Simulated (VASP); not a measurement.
## SrTiO3: single point with HSE06

Crystal: SrTiO3.

```xyz
5
Lattice="3.9069 0.0000 0.0000 0.0000 3.9069 0.0000 0.0000 0.0000 4.0631" Properties=species:S:1:pos:R:3 pbc="T T T"
Sr    0.0000    0.0000    0.0000
Ti    1.9534    1.9534    2.0316
O     1.9534    1.9534    0.0000
O     1.9534    0.0000    2.0316
O     0.0000    1.9534    2.0316
```

This cell differs from its parent crystal: uniaxial z strain +4.0%.

```yaml
Program: VASP 6.6.1
Task: single point
Functional: HSE06
Potentials_or_basis: VASP PAW PBE potentials, release 64 (Sr_sv, Ti_sv, O)
Cutoff: 520 eV
k_mesh: 4 × 4 × 4
Occupations: gaussian, width 0.01 eV
Spin: no spin polarisation
Dipole_correction: no
Grid_for_exact_exchange_PRECFOCK: Fast
Further_INCAR_settings: ALGO = Normal; EDIFF = 1e-06; NBANDS = 28
Share_of_exact_exchange: 0.25
Screening_parameter: 0.2079 1/Å
```

```
Pressure               : -7.5 GPa
Band gap on the k mesh : 3.13 eV (least direct gap 3.56 eV)
```

Stress tensor (GPa, compression positive):
```
 -5.10   0.00   0.00
  0.00  -5.10   0.00
  0.00   0.00 -12.34
```

Levels at points of the mesh, in eV from the valence-band top:
| k point | band 18 | band 19 | band 20 | band 21 | band 22 | band 23 |
| --- | --- | --- | --- | --- | --- | --- |
| (0.00, 0.00, 0.00) | -0.45 | -0.45 | -0.43 | 3.13 | 3.13 | 3.18 |
| (0.50, 0.00, 0.00) | -2.02 | -0.89 | -0.80 | 3.31 | 5.24 | 5.25 |
| (0.50, 0.50, 0.00) | -1.56 | -1.56 | -0.07 | 5.27 | 5.27 | 5.83 |
| (0.00, 0.00, 0.50) | -1.98 | -0.82 | -0.82 | 3.31 | 4.87 | 4.87 |
| (0.50, 0.00, 0.50) | -1.79 | -1.78 | -0.19 | 4.89 | 5.25 | 5.63 |
| (0.50, 0.50, 0.50) | -0.08 | -0.08 | 0.00 | 5.84 | 5.84 | 6.03 |

Wall time 24 min on 4 MPI ranks on Oxide Virtual Turin-like Processor, with other jobs on the host, peak memory 0.28 GiB a rank.

Caveat: the cell differs from its parent crystal (uniaxial z strain +4.0%); the stress differs along the axes, from -12 to -5 GPa; the PAW data sets were made with another functional, which shifts forces and pressure a little. A k mesh can miss the band edges.
